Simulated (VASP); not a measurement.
# Ba3PrBr (Pm-3m) in VASP: further runs

Ba3PrBr is run at these levels: PBE; tasks: single point.

Program: VASP 6.6.1. These are calculated values, not measurements. Logs are shortened: lines on timing, memory, paths and dates and some standing lists are left out, and cuts for length are marked.

## (1) The cell of the first run

It takes space group Pm-3m (No. 221, cubic). Conventional cell: a = 5.215 Å, b = 5.215 Å, c = 5.215 Å, α = 90.00°, β = 90.00°, γ = 90.00°. Within 3.4 Å of Ba (site symmetry 4/mmm) lie 2 Pr at 2.61 Å. Pr (site symmetry m-3m) has 6 Ba at 2.61 Å within 3.4 Å. Br (site symmetry m-3m) has 12 Ba at 3.69 Å and 8 Pr at 4.52 Å within 4.8 Å.

## (2) Single point, PBE

INCAR

```
PREC = Accurate ; ENCUT = 520
EDIFF = 1E-7 ; ISMEAR = 0
SIGMA = 0.1 ; LREAL = F
LASPH = T ; NELM = 60
ALGO = Normal ; ISIF = 2
LWAVE = F ; LCHARG = F
GGA = PE ; NBANDS = 33
```

KPOINTS

```
Automatic mesh
0
Gamma
  4 4 4
```

POSCAR

```
Ba3PrBr
1.0
    5.2150809600      0.0000000000      0.0000000000
    0.0000000000      5.2150809600      0.0000000000
    0.0000000000      0.0000000000      5.2150809600
Ba Pr Br
3 1 1
Direct
    0.5000000000      0.0000000000      0.0000000000
    0.0000000000      0.0000000000      0.5000000000
    0.0000000000      0.5000000000      0.0000000000
    0.0000000000      0.0000000000      0.0000000000
    0.5000000000      0.5000000000      0.5000000000
```

Potentials or basis: VASP PAW PBE potentials, release 64 (Ba_sv, Pr, Br).

Started as:

```sh
$ cat potpaw_PBE.64/Ba_sv/POTCAR potpaw_PBE.64/Pr/POTCAR potpaw_PBE.64/Br/POTCAR > POTCAR
$ mpirun -np 1 vasp_std > vasp.out
```

OUTCAR:

```text
PREC = Accurate
   ENCUT = 520
   EDIFF = 1E-7
   ISMEAR = 0
   LREAL = F
   LASPH = T
   NELM = 60
   ISIF = 2
   GGA = PE

 ion  position               nearest neighbor table
   1  0.500  0.000  0.000-   4 2.61   4 2.61   2 3.69   5 3.69   2 3.69   5 3.69   3 3.69   5 3.69
                             5 3.69   2 3.69   3 3.69   3 3.69   2 3.69   3 3.69
   2  0.000  0.000  0.500-   4 2.61   4 2.61   1 3.69   5 3.69   1 3.69   3 3.69   3 3.69   3 3.69
                             5 3.69   3 3.69   1 3.69   5 3.69   1 3.69   5 3.69
   3  0.000  0.500  0.000-   4 2.61   4 2.61   1 3.69   5 3.69   2 3.69   5 3.69   1 3.69   2 3.69
                             2 3.69   2 3.69   1 3.69   5 3.69   5 3.69   1 3.69
   4  0.000  0.000  0.000-   1 2.61   2 2.61   3 2.61   2 2.61   3 2.61   1 2.61
   5  0.500  0.500  0.500-   1 3.69   2 3.69   3 3.69   1 3.69   3 3.69   1 3.69   2 3.69   1 3.69
                             2 3.69   3 3.69   3 3.69   2 3.69

  LATTYP: Found a simple cubic cell.
 ALAT       =     5.2150809600

  Lattice vectors:

 A1 = (   5.2150809600,   0.0000000000,   0.0000000000)
 A2 = (   0.0000000000,   5.2150809600,   0.0000000000)
 A3 = (   0.0000000000,   0.0000000000,   5.2150809600)

Analysis of symmetry for initial positions (statically):
=====================================================================
 Subroutine PRICEL returns:
 Original cell was already a primitive cell.

 Routine SETGRP: Setting up the symmetry group for a
 simple cubic supercell.

 Subroutine GETGRP returns: Found 48 space group operations
 (whereof 48 operations were pure point group operations)
 out of a pool of 48 trial point group operations.

The static configuration has the point symmetry O_h .

Analysis of symmetry for dynamics (positions and initial velocities):
=====================================================================
 Subroutine PRICEL returns:
 Original cell was already a primitive cell.

 Routine SETGRP: Setting up the symmetry group for a
 simple cubic supercell.

 Subroutine GETGRP returns: Found 48 space group operations
 (whereof 48 operations were pure point group operations)
 out of a pool of 48 trial point group operations.

The dynamic configuration has the point symmetry O_h .

 Subroutine INISYM returns: Found 48 space group operations
 (whereof 48 operations are pure point group operations),
 and found     1 'primitive' translations

[... 85 lines left out ...]
   EDIFF  = 0.1E-06   stopping-criterion for ELM
   LREAL  =      F    real-space projection
   EDIFFG = 0.1E-05   stopping-criterion for IOM
   NSW    =      0    number of steps for IOM
   IBRION =     -1    ionic relax: 0-MD 1-quasi-New 2-CG
   NFREE  =      0    steps in history (QN), initial steepest desc. (CG)
   ISIF   =      2    stress and relaxation
   ISYM   =      2    0-nonsym 1-usesym 2-fastsym
   POTIM  = 0.5000    time-step for ionic-motion
   TEBEG  =    0.0;   TEEND  =   0.0 temperature during run
   PSTRESS=    0.0 pullay stress
   NELECT =      50.0000    total number of electrons
   NUPDOWN=      -1.0000    fix difference up-down
   EMIN   =  10.00;   EMAX   =-10.00  energy-range for DOS
   EFERMI =   0.00;   METHOD = LEGACY
   ISMEAR =     0;   SIGMA  =   0.10  broadening in eV -4-tet -1-fermi 0-gaus
   EFERMI_NEDOS =   21; number of points for ismear=-14 and -15
   IALGO  =     38    algorithm
   IMIX   =      4    mixing-type and parameters
     AMIX     =   0.40;   BMIX     =  1.00
     AMIX_MAG =   1.60;   BMIX_MAG =  1.00
  volume/ion in A,a.u.               =      28.37       191.43
  Fermi-wavevector in a.u.,A,eV,Ry     =   1.156477  2.185425 18.196972  1.337440
  Thomas-Fermi vector in A             =   2.293097
   LORBIT       =      0    0 simple, 1 ext, 2 COOP (PROOUT), +10 PAW based schemes
   GGA     = PE    functional components
   LHFCALC =     F    Hartree Fock is set to
   AEXX    =    0.0000 exact exchange contribution
   IVDW    =     0    specifies the selected vdW correction
   LEPSILON=     F    determine dielectric tensor
   LRPA    =     F    only Hartree local field effects (RPA)
 non-spin polarized calculation
 Gauss-broadening in eV      SIGMA  =   0.10
  energy-cutoff  :      520.00
  volume of cell :      141.83
 maximum number of plane-waves:      3887
 NGX is ok and might be reduce to    40
   NGX = 19   NGY = 19   NGZ = 19

 number of electron      50.0000004 magnetization

 Free energy of the ion-electron system (eV)
  ---------------------------------------------------
  ext. energy  EPLUGINS =         0.00000000
  ---------------------------------------------------
  free energy    TOTEN  =        -7.24149606 eV

  energy without entropy =       -7.20614761  energy(sigma->0) =       -7.22382184

 E-fermi :   5.7568     XC(G=0):  -9.9561

 val. band max:        5.7235885645   @ k =   0.5000   0.5000   0.0000
 cond. band min:       5.7730627266   @ k =   0.2500   0.2500   0.2500
 fundamental gap:      0.0494741622
 Fermi energy:         5.7567876518

 k-point     1 :       0.0000    0.0000    0.0000
  band No.  band energies     occupation
      1     -30.3448      2.00000
      2     -22.5065      2.00000
      3     -22.5065      2.00000
      4     -22.3613      2.00000
      5     -14.5609      2.00000
      6     -14.5609      2.00000
[... 349 lines left out ...]
     32       7.7097      0.00000
     33       7.7097      0.00000

------------------------ aborting loop because EDIFF is reached ----------------------------------------

  FORCE on cell =-STRESS in cart. coord.  units (eV):
  Direction    XX          YY          ZZ          XY          YZ          ZX
  --------------------------------------------------------------------------------------
  -------------------------------------------------------------------------------------
  Total       20.0210961     20.0210961     20.0210961     -0.0000000      0.0000000      0.0000000
  in kB      226.1597250    226.1597250    226.1597250     -0.0000000      0.0000000      0.0000000
  external PRESSURE =     226.1597250 kB  Pullay stress =       0.0000000 kB

 VOLUME and BASIS-vectors are now :
 -----------------------------------------------------------------------------
  energy-cutoff  :      520.00
  volume of cell :      141.83
      direct lattice vectors                 reciprocal lattice vectors
     5.215080960  0.000000000  0.000000000     0.191751577  0.000000000  0.000000000
     0.000000000  5.215080960  0.000000000     0.000000000  0.191751577  0.000000000
     0.000000000  0.000000000  5.215080960     0.000000000  0.000000000  0.191751577

 POSITION                                       TOTAL-FORCE (eV/Angst)
 -----------------------------------------------------------------------------------
      2.60754      0.00000      0.00000         0.000000      0.000000      0.000000
      0.00000      0.00000      2.60754         0.000000      0.000000      0.000000
      0.00000      2.60754      0.00000         0.000000      0.000000      0.000000
      0.00000      0.00000      0.00000         0.000000      0.000000      0.000000
      2.60754      2.60754      2.60754         0.000000      0.000000      0.000000
 -----------------------------------------------------------------------------------
    total drift:                                0.000000      0.000000     -0.000000

  FREE ENERGIE OF THE ION-ELECTRON SYSTEM (eV)
  ---------------------------------------------------
  free  energy   TOTEN  =        -7.2414960586 eV

  energy  without entropy=       -7.2061476142  energy(sigma->0) =       -7.22382184
```

OSZICAR:

```text
N       E                     dE             d eps       ncg     rms          rms(c)
DAV:   1     0.511164947872E+03    0.51116E+03   -0.21392E+04   780   0.227E+03
DAV:   2     0.456564394061E+02   -0.46551E+03   -0.44335E+03  1153   0.450E+02
DAV:   3    -0.124576456288E+02   -0.58114E+02   -0.55144E+02  1100   0.190E+02
[... 15 lines left out ...]
DAV:  19    -0.724150977991E+01   -0.89504E-05   -0.23632E-05  1120   0.481E-02    0.503E-02
DAV:  20    -0.724150291098E+01    0.68689E-05   -0.57708E-06  1024   0.233E-02    0.352E-02
DAV:  21    -0.724149611107E+01    0.67999E-05   -0.19183E-05  1040   0.451E-02    0.914E-03
DAV:  22    -0.724149609891E+01    0.12167E-07   -0.12045E-06   933   0.639E-03    0.452E-03
DAV:  23    -0.724149605858E+01    0.40332E-07   -0.60301E-08   564   0.223E-03
   1 F= -.72414961E+01 E0= -.72238218E+01  d E =-.353484E-01
```

Run time: 59 s. Hardware: 1 thread of Intel Xeon 6975P-C (Granite Rapids), shared host; peak memory 0.27 GiB.

What came out:

```yaml
Free_energy: -7.2415 eV
Pressure: 22.6 GPa
Band_gap_on_the_k_mesh: zero (band 25 reaches 5.92 eV, above the bottom of band 26 at 4.99 eV)
```

Caveat: spin-orbit coupling is left out, which moves the levels of the heavy elements; the run has no spin polarisation; without U or exact exchange the f levels are misplaced, which can close gaps and shift moments and volumes. Spin polarisation is off, so any magnetic state and its effect on volume and gap are missing.

## (3) Single point, PBE

This run uses another cell than the first one, of 56.26 Å³/atom, 1.983 times its volume.

INCAR

```
PREC = Accurate
ENCUT = 520
EDIFF = 1E-7
ISMEAR = 0
SIGMA = 0.1
LREAL = F
LASPH = T
NELM = 100
ALGO = Normal
ISIF = 2
LWAVE = F
LCHARG = F
GGA = PE
NBANDS = 33
```

KPOINTS

```
regular mesh
0
Gamma
  4 4 4
```

POSCAR: that of step 2 with these lines changed.

```diff
@@ -2,5 +2,5 @@
 1.0
-    5.2150809600      0.0000000000      0.0000000000
-    0.0000000000      5.2150809600      0.0000000000
-    0.0000000000      0.0000000000      5.2150809600
+    6.5522976484      0.0000000000      0.0000000000
+    0.0000000000      6.5522976484      0.0000000000
+    0.0000000000      0.0000000000      6.5522976484
 Ba Pr Br
```

Potentials or basis: VASP PAW PBE potentials, release 64 (Ba_sv, Pr, Br).

Started as:

```sh
$ cat potpaw_PBE.64/Ba_sv/POTCAR potpaw_PBE.64/Pr/POTCAR potpaw_PBE.64/Br/POTCAR > POTCAR
$ mpirun -np 1 vasp_std > vasp.out
```

Wall time 1.9 min (1 thread of Intel Xeon 6975P-C (Granite Rapids), shared host); peak memory 0.41 GiB.

Results (log left out):

- Free energy: -11.0130 eV
- Pressure: -0.9 GPa
- Band gap on the k mesh: zero (band 25 reaches 1.84 eV, above the bottom of band 26 at 1.56 eV)

Levels at points of the mesh, in eV from the Fermi level:
| k point | band 22 | band 23 | band 24 | band 25 | band 26 | band 27 | band 28 | band 29 |
| --- | --- | --- | --- | --- | --- | --- | --- | --- |
| (0.00, 0.00, 0.00) | -1.02 | -1.02 | -1.02 | -0.20 | -0.20 | 0.17 | 0.17 | 0.17 |
| (0.50, 0.00, 0.00) | -0.95 | -0.22 | -0.22 | -0.06 | -0.06 | 0.03 | 0.03 | 0.15 |
| (0.50, 0.50, 0.00) | -0.22 | -0.22 | -0.06 | -0.06 | 0.01 | 0.04 | 0.14 | 0.14 |
| (0.50, 0.50, 0.50) | -0.29 | -0.29 | 0.00 | 0.00 | 0.00 | 0.08 | 0.31 | 0.31 |

Caveat: spin-orbit coupling is left out, which moves the levels of the heavy elements; the run has no spin polarisation; without U or exact exchange the f levels are misplaced, which can close gaps and shift moments and volumes. Spin polarisation is off, so any magnetic state and its effect on volume and gap are missing.

## (4) Single point, PBE

This run uses another cell than the first one, of 53.97 Å³/atom, 1.903 times its volume.

INCAR

```
PREC     = Accurate       # precision mode
ENCUT    = 520            # plane-wave cutoff, eV
EDIFF    = 1E-6           # SCF threshold, eV
ISMEAR   = 0              # smearing method
SIGMA    = 0.1            # smearing width, eV
LREAL    = F              # projectors in reciprocal space
LASPH    = T              # aspherical terms in the spheres
NELM     = 60             # most SCF steps
ALGO     = Normal         # electronic algorithm
ISIF     = 2              # what is computed and relaxed
LWAVE    = F              # write WAVECAR
LCHARG   = T              # write CHGCAR
GGA      = PE             # functional
LELF     = T              # ELF
LVHAR    = T            
NBANDS   = 33             # bands
```

KPOINTS

```
Automatic mesh
0
Gamma
  6 6 6
```

POSCAR: that of step 3 with these lines changed.

```diff
@@ -2,5 +2,5 @@
 1.0
-    6.5522976484      0.0000000000      0.0000000000
-    0.0000000000      6.5522976484      0.0000000000
-    0.0000000000      0.0000000000      6.5522976484
+    6.4623020594      0.0000000000      0.0000000000
+    0.0000000000      6.4623020594      0.0000000000
+    0.0000000000      0.0000000000      6.4623020594
 Ba Pr Br
```

Started as:

```sh
$ cat potpaw_PBE.64/Ba_sv/POTCAR potpaw_PBE.64/Pr/POTCAR potpaw_PBE.64/Br/POTCAR > POTCAR
$ mpirun -np 1 vasp_std > vasp.out
```

It took 2.8 min on 1 thread of Intel Xeon 6975P-C (Granite Rapids), shared host; peak memory 0.44 GiB.

Results (log left out):

```yaml
Free_energy: -11.0858 eV
Pressure: -0.8 GPa
Band_gap_on_the_k_mesh: zero (band 25 reaches 2.02 eV, above the bottom of band 26 at 1.74 eV)
```

Levels at points of the mesh, in eV from the Fermi level:
| k point | band 21 | band 22 | band 23 | band 24 | band 25 | band 26 | band 27 | band 28 | band 29 | band 30 |
| --- | --- | --- | --- | --- | --- | --- | --- | --- | --- | --- |
| (0.00, 0.00, 0.00) | -1.90 | -1.12 | -1.12 | -1.12 | -0.22 | -0.22 | 0.19 | 0.19 | 0.19 | 0.22 |
| (0.50, 0.00, 0.00) | -1.04 | -1.03 | -0.27 | -0.27 | -0.07 | -0.06 | 0.02 | 0.02 | 0.16 | 0.20 |
| (0.50, 0.50, 0.00) | -0.60 | -0.27 | -0.27 | -0.08 | -0.08 | -0.01 | 0.04 | 0.15 | 0.15 | 0.19 |
| (0.50, 0.50, 0.50) | -0.32 | -0.32 | -0.32 | -0.01 | -0.01 | -0.01 | 0.05 | 0.35 | 0.35 | 0.35 |

Caveat: spin-orbit coupling is left out, which moves the levels of the heavy elements; the run has no spin polarisation; without U or exact exchange the f levels are misplaced, which can close gaps and shift moments and volumes. Spin polarisation is off, so any magnetic state and its effect on volume and gap are missing.

## (5) Overview

```csv
cell,k mesh,gap on the mesh (eV),pressure (GPa)
"a = 5.215 Å, 5 atoms",4 × 4 × 4,none,22.6
"a = 6.552 Å, 5 atoms",4 × 4 × 4,none,-0.9
"a = 6.462 Å, 5 atoms",6 × 6 × 6,none,-0.8
```

Alike in all rows: task single point; level PBE; potentials or basis VASP PAW PBE potentials, release 64 (Ba_sv, Pr, Br); no spin polarisation; cutoff (eV) 520; smearing gaussian 0.1 eV.

Caveats: spin-orbit coupling is left out, which moves the levels of the heavy elements; the run has no spin polarisation; without U or exact exchange the f levels are misplaced, which can close gaps and shift moments and volumes.

Total energies depend on the potentials used, so only differences within one code and one set of settings carry meaning.
